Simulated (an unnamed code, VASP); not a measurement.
Te: VASP beside the unnamed code

```
CELL_PARAMETERS angstrom
4.05554 0.00000 0.00000
-2.02777 3.51220 0.00000
0.00000 0.00000 4.34954
ATOMIC_POSITIONS crystal
Te 0.33333 0.66667 0.25000
Te 0.66667 0.33333 0.75000
```

Alike in both runs: task single point; functional revPBE; k mesh 10 × 10 × 8; occupations fermi-dirac, width 0.1 eV; no spin polarisation.

```csv
,VASP,unnamed code
version,VASP 6.6.1,unnamed code
potentials or method,"VASP PAW PBE potentials, release 64 (Te)","plane waves (420 eV) with PAW, scalar-relativistic"
plane-wave cutoff (eV),520,420
valence electrons in the cell,12,32
```

```csv
,VASP,unnamed code,unnamed code less VASP
pressure (GPa),1.9,1.9,+0.09
"traceless stress, the component that is largest in VASP (GPa)",0.56,0.57,+0.011
```

VASP's potentials were made for PBE, not for revPBE. VASP's potentials hold 12 valence electrons a cell and the unnamed code's 32, so a difference there can come from the potentials and not from the codes.

Neither program's run includes spin-orbit coupling.
